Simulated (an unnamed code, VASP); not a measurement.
# Two plane-wave programs on ZrSn3O8

INCAR

```
PREC = Accurate ; ENCUT = 520
EDIFF = 1E-6 ; ISMEAR = -1
SIGMA = 0.02 ; LREAL = False
LASPH = True ; NELM = 80
ALGO = Normal ; ISIF = 2
LWAVE = False ; LCHARG = False
GGA = PE ; NBANDS = 63
KPAR = 4
```

KPOINTS

```
regular mesh
0
Gamma
  8 4 6
```

The input POSCAR:

```
ZrSn3O8
1.0
    3.5160838474      0.0000000000      0.0000000000
    0.0000000000      7.2359368520      0.0000000000
    0.0000000000      0.0000000000      5.3949399212
Sn O Zr
3 8 1
Direct
    0.5000000000      0.2511811113      0.4940193453
    0.0000000000      0.0000000000      0.0109443839
    0.5000000000      0.7488188887      0.4940193453
    0.5000000000      0.0000000000      0.3270231909
    0.0000000000      0.2475027778      0.1806169951
    0.0000000000      0.2570819304      0.6793907272
    0.5000000000      0.0000000000      0.8261087954
    0.5000000000      0.5000000000      0.3144269019
    0.0000000000      0.7524972222      0.1806169951
    0.0000000000      0.7429180696      0.6793907272
    0.5000000000      0.5000000000      0.8166900993
    0.0000000000      0.5000000000     -0.0032475065
```

Input for the unnamed code:

```yaml
crystal:
  lattice:
    - [3.5160838474, 0.0, 0.0]
    - [0.0, 7.235936852, 0.0]
    - [0.0, 0.0, 5.3949399212]
  atoms:
    - { symbol: Sn, position: [0.5, 0.2511811113, 0.4940193453] }
    - { symbol: Sn, position: [0.0, 0.0, 0.0109443839] }
    - { symbol: O, position: [0.5, 0.0, 0.3270231909] }
    - { symbol: O, position: [0.0, 0.2475027778, 0.1806169951] }
    - { symbol: O, position: [0.0, 0.2570819304, 0.6793907272] }
    - { symbol: O, position: [0.5, 0.0, 0.8261087954] }
    - { symbol: Sn, position: [0.5, 0.7488188887, 0.4940193453] }
    - { symbol: Zr, position: [0.0, 0.5, -0.0032475065] }
    - { symbol: O, position: [0.5, 0.5, 0.3144269019] }
    - { symbol: O, position: [0.0, 0.7524972222, 0.1806169951] }
    - { symbol: O, position: [0.0, 0.7429180696, 0.6793907272] }
    - { symbol: O, position: [0.5, 0.5, 0.8166900993] }
kpoints:
  mp_grid: { grid: [8, 4, 6] }
  band_path:
    path:
      - [[0.0, 0.0, 0.0], [0.5, 1.736564637183e-18, 1.985946694696e-18], [0.5, 0.5, 1.985946694696e-18], [-1.709502607412e-35, 0.5, -9.388666619326e-34], [0.0, 0.0, 0.0], [-1.623941661471e-35, -2.88554468849e-49, 0.5], [0.5, 1.736564637183e-18, 0.5], [0.5, 0.5, 0.5], [-1.623941661471e-35, 0.5, 0.5], [-1.623941661471e-35, -2.88554468849e-49, 0.5]]
      - [[0.5, 1.736564637183e-18, 1.985946694696e-18], [0.5, 1.736564637183e-18, 0.5]]
      - [[-1.709502607412e-35, 0.5, -9.388666619326e-34], [-1.623941661471e-35, 0.5, 0.5]]
      - [[0.5, 0.5, 1.985946694696e-18], [0.5, 0.5, 0.5]]
    npoints: 10
hamiltonian:
  xc: pbe
scf:
  occupations: { method: fermi_dirac, width: 0.02 }
  n_extra_bands: 7
output:
  forces: true
  stress: true
  eigenvalues: true
```

Alike in both runs: task single point; functional PBE; k mesh 8 × 4 × 6; occupations fermi-dirac, width 0.02 eV; no spin polarisation.

|  | VASP | unnamed code |
| --- | --- | --- |
| version | VASP 6.6.1 | unnamed code |
| potentials or method | VASP PAW PBE potentials, release 64 (Sn_d, O, Zr_sv) | plane waves, PAW |
| plane-wave cutoff (eV) | 520 | 420 |
| valence electrons in the cell | 102 | 102 |

|  | VASP | unnamed code | unnamed code less VASP |
| --- | --- | --- | --- |
| gap on the k mesh at the Fermi level (eV) | 1.81 | 1.82 | +0.011 |
| pressure (GPa) | 7.6 | 7.1 | -0.51 |
| rms of the force components (eV/Å) | 0.137 | 0.118 | -0.0194 |

Cost of the runs:

- unnamed code: 20 s of wall time on 1 NVIDIA H100 GPU, with 2 threads of an AMD EPYC 7R13 (Zen 3).

Each time is that of a single run on a host shared with other jobs, which can slow it. A time includes anything else that the run computed. The unnamed code was a development build. These times show the scale of the cost.
